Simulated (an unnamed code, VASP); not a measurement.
Two plane-wave programs on Pb

```
CELL_PARAMETERS angstrom
0.00000 2.47502 2.47502
2.47502 0.00000 2.47502
2.47502 2.47502 0.00000
ATOMIC_POSITIONS crystal
Pb 0.00000 0.00000 0.00000
```

Alike in both runs: task relaxation of cell and atoms; functional PBE exchange alone; k mesh 9 × 9 × 9; occupations fermi-dirac, width 0.05 eV; no spin polarisation.

|  | VASP | unnamed code |
| --- | --- | --- |
| version | VASP 6.6.1 | unnamed code |
| potentials or method | VASP PAW PBE potentials, release 64 (Pb_d) | unnamed-code PAW |
| plane-wave cutoff (eV) | 600 | 420 |
| valence electrons in the cell | 14 | 14 |

VASP gave:

```
relaxed volume (Å³/atom)                                     : 39.90
relaxed cell length with the largest relative difference (Å) : 3.836
```

Problem. Which values does the unnamed code return?

Solution. Relaxed volume (Å³/atom): 39.94; relaxed cell length with the largest relative difference (Å): 3.837.

VASP's potentials were made for PBE, not for PBE exchange alone.

Spin-orbit coupling is off throughout. Noted on VASP's run: the volume moved by over 15 %. Noted on the unnamed code's run: the volume moved by over 15 %; the plane-wave basis is chosen anew once the cell has moved, so the energies of steps on either side of that aren't comparable.

How long it took:

|  | VASP | unnamed code |
| --- | --- | --- |
| wall time | not given | 3.7 s |
| run on | 1 core | 2 threads |
| processor | Intel Xeon Platinum 8559C (Emerald Rapids) | Arm Neoverse V2 |
| launch command | `mpirun -np 1 vasp_std > vasp.out` | `dft run input.yaml --threads 2 --pin off --max-ram 5120MiB --backend cpu --events-out ev --progress --plain --runs-dir out` |

Each run was timed once on a shared host, so it is rough. The unnamed code's time covers its whole relaxation, of 8 steps. The unnamed code was a development build.
